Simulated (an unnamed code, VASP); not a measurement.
## One calculation of Te2Mo, two programs

```
Te Mo
1.0
     3.51820    0.00000    0.00000
    -1.75910    3.04685    0.00000
     0.00000    0.00000   13.97360
Te Mo
4 2
Direct
  0.33333 0.66667 0.62100
  0.66667 0.33333 0.12100
  0.33333 0.66667 0.87900
  0.66667 0.33333 0.37900
  0.33333 0.66667 0.25000
  0.66667 0.33333 0.75000
```

Alike in both runs: task relaxation of cell and atoms; functional r2SCAN; k mesh 9 × 9 × 2; occupations gaussian, width 0.02 eV; no spin polarisation.

```csv
,VASP,unnamed code
version,VASP 6.6.1,unnamed code
potentials or method,"VASP PAW PBE potentials, release 64 (Te, Mo_sv)","scalar-relativistic, plane waves, PAW"
plane-wave cutoff (eV),600,500
valence electrons in the cell,52,92
```

The unnamed code gave:

* gap on the k mesh at the Fermi level, each at its own relaxed structure (eV): 1.06
* relaxed volume (Å³/atom): 26.99
* relaxed length of the cell vector where the two differ most in proportion (Å): 14.728

**Question.** Which values does VASP return?

**Answer.** gap on the k mesh at the Fermi level, each at its own relaxed structure (eV): 1.06; relaxed volume (Å³/atom): 27.01; relaxed length of the cell vector where the two differ most in proportion (Å): 14.732.

VASP's potentials were made for PBE, not for r2SCAN. VASP's potentials hold 52 valence electrons a cell and the unnamed code's 92, so a difference there can come from the potentials and not from the codes.

Spin-orbit coupling is off throughout.

Cost of the runs:

|  | VASP | unnamed code |
| --- | --- | --- |
| wall time | not given | 25 s |
| run on | 1 core | 8 threads |
| processor | Intel Xeon Platinum 8559C (Emerald Rapids) | Arm Neoverse V1 |
| launch command | `mpirun -np 1 vasp_std > vasp.out` | `dft run input.yaml --threads 8 --pin off --max-ram 20480MiB --backend cpu --events-out ev --progress --plain --runs-dir out` |

Each run was timed once on a host shared with other jobs, which can slow it. The unnamed code's time covers its whole relaxation, of 7 steps. The unnamed code was a development build.
